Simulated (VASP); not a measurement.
# Cr (I4_1/amd) in VASP: notebook

Cr is run at these levels: PBE; tasks: single point.

Program: VASP 6.6.1. These are calculated values, not measurements. Logs are shortened: lines on timing, memory, paths and dates and some standing lists are left out, and cuts for length are marked.

## Step 1: The cell of the first run

The structure is tetragonal, space group I4_1/amd (No. 141). Conventional cell: a = 4.011 Å, b = 4.011 Å, c = 2.151 Å, α = 90.00°, β = 90.00°, γ = 90.00°. Within 2.7 Å of Cr (site symmetry -4m2) lie 10 Cr at 2.08 to 2.57 Å.

## Step 2: Single point, PBE, collinear spin, ferromagnetic start

INCAR

```
  PREC = Accurate
  ENCUT = 700
  EDIFF = 1E-6
  ISMEAR = -1
  SIGMA = 0.1
  LREAL = False
  LASPH = True
  NELM = 200
  ALGO = Normal
  ISIF = 2
  LWAVE = False
  LCHARG = False
  ISPIN = 2
  MAGMOM = 2 2
  LORBIT = 11
  LMAXMIX = 4
  GGA = PE
  NBANDS = 25
  GGA_COMPAT = False
```

KPOINTS

```
regular mesh
0
Gamma
  17 17 17
```

POSCAR

```
Cr
1.0
   -2.0053215549      2.0053215549      1.0756745754
    2.0053215549     -2.0053215549      1.0756745754
    2.0053215549      2.0053215549     -1.0756745754
Cr
2
Direct
   -0.3750000000     -0.1250000000     -0.2500000000
    0.3750000000      0.1250000000      0.2500000000
```

Potentials or basis: VASP PAW PBE potentials, release 64 (Cr_sv).

The run is started by

```bash
> cat potpaw_PBE.64/Cr_sv/POTCAR > POTCAR
> mpirun -np 1 vasp_std > vasp.out
```

OUTCAR:

```text
PREC = Accurate
   ENCUT = 700
   EDIFF = 1E-6
   ISMEAR = -1
   LREAL = False
   LASPH = True
   NELM = 200
   ISIF = 2
   ISPIN = 2
   LORBIT = 11
   GGA = PE

 ion  position               nearest neighbor table
   1  0.625  0.875  0.750-   2 2.08   2 2.08   2 2.08   2 2.08   2 2.57   2 2.57   2 2.57   2 2.57

   2  0.375  0.125  0.250-   1 2.08   1 2.08   1 2.08   1 2.08   1 2.57   1 2.57   1 2.57   1 2.57

  LATTYP: Found a body centered tetragonal cell.
 ALAT       =     4.0106431098
 C/A-ratio  =     0.5364100200

  Lattice vectors:

 A1 = (  -2.0053215549,   2.0053215549,   1.0756745754)
 A2 = (   2.0053215549,  -2.0053215549,   1.0756745754)
 A3 = (   2.0053215549,   2.0053215549,  -1.0756745754)

Analysis of symmetry for initial positions (statically):
=====================================================================
 Subroutine PRICEL returns:
 Original cell was already a primitive cell.

 Routine SETGRP: Setting up the symmetry group for a
 body centered tetragonal supercell.

 Subroutine GETGRP returns: Found 16 space group operations
 (whereof  4 operations were pure point group operations)
 out of a pool of 16 trial point group operations.

The static configuration has the point symmetry C_2h.
 The point group associated with its full space group is D_4h.

Analysis of symmetry for dynamics (positions and initial velocities):
=====================================================================
 Subroutine PRICEL returns:
 Original cell was already a primitive cell.

 Routine SETGRP: Setting up the symmetry group for a
 body centered tetragonal supercell.

 Subroutine GETGRP returns: Found 16 space group operations
 (whereof  4 operations were pure point group operations)
 out of a pool of 16 trial point group operations.

The dynamic configuration has the point symmetry C_2h.
 The point group associated with its full space group is D_4h.

Analysis of structural, dynamic, and magnetic symmetry:
=====================================================================
 Subroutine PRICEL returns:
 Original cell was already a primitive cell.

 Routine SETGRP: Setting up the symmetry group for a
 body centered tetragonal supercell.

 Subroutine GETGRP returns: Found 16 space group operations
 (whereof  4 operations were pure point group operations)
 out of a pool of 16 trial point group operations.

The overall configuration has the point symmetry C_2h.
 The point group associated with its full space group is D_4h.

 Subroutine INISYM returns: Found 16 space group operations
 (whereof  4 operations are pure point group operations),
 and found     1 'primitive' translations

----------------------------------------------------------------------------------------

                                     Primitive cell

  volume of cell :      17.3025

  direct lattice vectors                    reciprocal lattice vectors
    -2.005321555  2.005321555  1.075674575     0.000000000  0.249336571  0.464824596
     2.005321555 -2.005321555  1.075674575     0.249336571  0.000000000  0.464824596
     2.005321555  2.005321555 -1.075674575     0.249336571  0.249336571  0.000000000

  length of vectors
     3.033101526  3.033101526  3.033101526     0.527475716  0.527475716  0.352615160

  position of ions in fractional coordinates (direct lattice)
     0.625000000  0.875000000  0.750000000
     0.375000000  0.125000000  0.250000000

  ion indices of the primitive-cell ions
   primitive index   ion index
                 1           1
                 2           2

----------------------------------------------------------------------------------------

 KPOINTS: regular mesh

Automatic generation of k-mesh.
 Grid dimensions read from file:
 generate k-points for:   17   17   17

 Generating k-lattice:

  Cartesian coordinates                     Fractional coordinates (reciprocal lattice)
     0.000000000  0.014666857  0.027342623     0.058823529  0.000000000 -0.000000000
     0.014666857  0.000000000  0.027342623     0.000000000  0.058823529 -0.000000000
     0.014666857  0.014666857  0.000000000     0.000000000  0.000000000  0.058823529

  Length of vectors
     0.031027983  0.031027983  0.020742068

  Shift w.r.t. Gamma in fractional coordinates (k-lattice)
     0.000000000  0.000000000  0.000000000

 Subroutine IBZKPT returns following result:
 ===========================================

 Found    405 irreducible k-points:

 Following reciprocal coordinates:
            Coordinates               Weight
  0.000000  0.000000  0.000000      1.000000
  0.058824  0.000000  0.000000      8.000000
  0.117647  0.000000 -0.000000      8.000000
  0.176471  0.000000 -0.000000      8.000000
  0.235294  0.000000 -0.000000      8.000000
  0.294118 -0.000000  0.000000      8.000000
[... 16 lines left out ...]
 -0.176471  0.058824  0.000000     16.000000
 -0.117647  0.058824  0.000000     16.000000
 [... further k-points ...]
   k-points           NKPTS =    405   k-points in BZ     NKDIM =    405   number of bands    NBANDS=     25
   number of dos      NEDOS =    301   number of ions     NIONS =      2
   total plane-waves  NPLWV =  21952
   dimension x,y,z NGX =    28 NGY =   28 NGZ =   28
   dimension x,y,z NGXF=    56 NGYF=   56 NGZF=   56
   ions per type =               2
   NGX,Y,Z   is equivalent  to a cutoff of  15.35, 15.35, 15.35 a.u.
   NGXF,Y,Z  is equivalent  to a cutoff of  30.69, 30.69, 30.69 a.u.
 SYSTEM =  unknown system
   PREC   = accura    normal or accurate (medium, high low for compatibility)
   ISTART =      0    job   : 0-new  1-cont  2-samecut
   ICHARG =      2    charge: 1-file 2-atom 10-const
   ISPIN  =      2    spin polarized calculation?
   LNONCOLLINEAR =      F non collinear calculations
   LSORBIT =      F    spin-orbit coupling
   LASPH  =      T    aspherical Exc in radial PAW
   ENCUT  =  700.0 eV  51.45 Ry    7.17 a.u.   6.54  6.54  6.54*2*pi/ulx,y,z
   NELM   =    200;   NELMIN=  2; NELMDL= -5     # of ELM steps
   EDIFF  = 0.1E-05   stopping-criterion for ELM
   LREAL  =      F    real-space projection
[... 7 lines left out ...]
   TEBEG  =    0.0;   TEEND  =   0.0 temperature during run
   PSTRESS=    0.0 pullay stress
   NELECT =      28.0000    total number of electrons
   NUPDOWN=      -1.0000    fix difference up-down
   EMIN   =  10.00;   EMAX   =-10.00  energy-range for DOS
   EFERMI =   0.00;   METHOD = LEGACY
   ISMEAR =    -1;   SIGMA  =   0.10  broadening in eV -4-tet -1-fermi 0-gaus
   EFERMI_NEDOS =   21; number of points for ismear=-14 and -15
   IALGO  =     38    algorithm
   IMIX   =      4    mixing-type and parameters
     AMIX     =   0.40;   BMIX     =  1.00
     AMIX_MAG =   1.60;   BMIX_MAG =  1.00
  volume/ion in A,a.u.               =       8.65        58.38
  Fermi-wavevector in a.u.,A,eV,Ry     =   1.922020  3.632091 50.262101  3.694160
  Thomas-Fermi vector in A             =   2.956193
   LORBIT       =     11    0 simple, 1 ext, 2 COOP (PROOUT), +10 PAW based schemes
   GGA     = PE    functional components
   LHFCALC =     F    Hartree Fock is set to
   AEXX    =    0.0000 exact exchange contribution
   IVDW    =     0    specifies the selected vdW correction
   LEPSILON=     F    determine dielectric tensor
   LRPA    =     F    only Hartree local field effects (RPA)
 spin polarized calculation
  energy-cutoff  :      700.00
  volume of cell :       17.30
 maximum number of plane-waves:       745
   NGX = 13   NGY = 13   NGZ = 13

 number of electron      28.0000010 magnetization      -0.0028605

 number of electron      28.0000010 magnetization       0.0000003

 Free energy of the ion-electron system (eV)
  ---------------------------------------------------
  ext. energy  EPLUGINS =         0.00000000
  ---------------------------------------------------
  free energy    TOTEN  =       -15.24233507 eV

  energy without entropy =      -15.18684849  energy(sigma->0) =      -15.21459178

 E-fermi :  19.7916     XC(G=0): -15.4089

 val. band max:       19.7869629925   @ k =  -0.2941   0.1176   0.0588
 cond. band min:      19.7918541905   @ k =  -0.1176   0.2941   0.1176
 fundamental gap:      0.0048911979
 Fermi energy:        19.7916277578

 spin component 1

 k-point     1 :       0.0000    0.0000    0.0000
  band No.  band energies     occupation
      1     -52.5708      1.00000
      2     -51.3864      1.00000
      3     -24.4615      1.00000
      4     -24.4615      1.00000
      5     -22.2860      1.00000
      6     -22.2640      1.00000
[... 17 lines left out ...]
     24      43.8418      0.00000
     25      44.1954      0.00000
[... 621 lines left out ...]
      3     -24.4481      1.00000
      4     -24.3767      1.00000
      5     -22.4386      1.00000
      6     -22.3436      1.00000
[... 17 lines left out ...]
     24      43.9074      0.00000
     25      44.3383      0.00000

 [... further k-points ...]

 spin component 2

 k-point     1 :       0.0000    0.0000    0.0000
  band No.  band energies     occupation
      1     -52.5708      1.00000
      2     -51.3864      1.00000
      3     -24.4615      1.00000
      4     -24.4615      1.00000
      5     -22.2860      1.00000
      6     -22.2640      1.00000
[... 17 lines left out ...]
     24      43.8418      0.00000
     25      44.1955      0.00000
[... 621 lines left out ...]
      3     -24.4481      1.00000
      4     -24.3767      1.00000
      5     -22.4386      1.00000
      6     -22.3437      1.00000
[... 17 lines left out ...]
     24      43.9074      0.00000
     25      44.3382      0.00000

 [... further k-points ...]

------------------------ aborting loop because EDIFF is reached ----------------------------------------

  FORCE on cell =-STRESS in cart. coord.  units (eV):
  Direction    XX          YY          ZZ          XY          YZ          ZX
  --------------------------------------------------------------------------------------
  -------------------------------------------------------------------------------------
  Total       15.9963103     15.9963103     16.0207796     -0.0000000      0.0000000      0.0000000
  in kB     1481.2264679   1481.2264679   1483.4922712     -0.0000000      0.0000000      0.0000000
  external PRESSURE =    1481.9817357 kB  Pullay stress =       0.0000000 kB

 VOLUME and BASIS-vectors are now :
 -----------------------------------------------------------------------------
  energy-cutoff  :      700.00
  volume of cell :       17.30
      direct lattice vectors                 reciprocal lattice vectors
    -2.005321555  2.005321555  1.075674575     0.000000000  0.249336571  0.464824596
     2.005321555 -2.005321555  1.075674575     0.249336571  0.000000000  0.464824596
     2.005321555  2.005321555 -1.075674575     0.249336571  0.249336571  0.000000000

 POSITION                                       TOTAL-FORCE (eV/Angst)
 -----------------------------------------------------------------------------------
      2.00532      1.00266      0.80676         0.000000     -0.000000     -0.000000
      0.00000      1.00266      0.26892        -0.000000      0.000000      0.000000
 -----------------------------------------------------------------------------------
    total drift:                               -0.000000      0.000000     -0.000000

  FREE ENERGIE OF THE ION-ELECTRON SYSTEM (eV)
  ---------------------------------------------------
  free  energy   TOTEN  =       -15.2423350735 eV

  energy  without entropy=      -15.1868484902  energy(sigma->0) =      -15.21459178

 total charge

# of ion       s       p       d       tot
------------------------------------------
    1        2.259   6.047   4.048  12.353
    2        2.259   6.047   4.048  12.353
--------------------------------------------------
tot          4.519  12.093   8.095  24.707

 magnetization (x)

# of ion       s       p       d       tot
------------------------------------------
    1        0.000   0.000   0.000   0.000
    2        0.000   0.000   0.000   0.000
--------------------------------------------------
tot          0.000   0.000   0.000   0.000
```

Run time: 5.6 min. Hardware: 1 thread of Intel Xeon 6975P-C (Granite Rapids), shared host; peak memory 0.45 GiB.

What came out:

```yaml
Free_energy: -15.2423 eV
Pressure: 148.2 GPa
Band_gap_on_the_k_mesh: zero (filled and empty bands overlap)
Net_moment: 0.00 μB per cell
Valence_electrons_inside_the_program's_atomic_spheres: Cr 12.35
```

Levels at points of the mesh, in eV from the Fermi level:
Spin up:
| k point | band 10 | band 11 | band 12 | band 13 | band 14 | band 15 | band 16 | band 17 | band 18 | band 19 |
| --- | --- | --- | --- | --- | --- | --- | --- | --- | --- | --- |
| (0.00, 0.00, 0.00) | -7.45 | -4.45 | -3.66 | -3.01 | 1.53 | 1.53 | 1.60 | 1.60 | 3.93 | 5.32 |
Spin down:
```
           k point  band 12  band 13  band 14  band 15  band 16  band 17
(0.00, 0.00, 0.00)    -3.66    -3.01     1.53     1.53     1.60     1.60
```

Caveat: the cell stands under pressure; the moments typed at the start vanished in this run.

(Continued in part 2 of 2.)
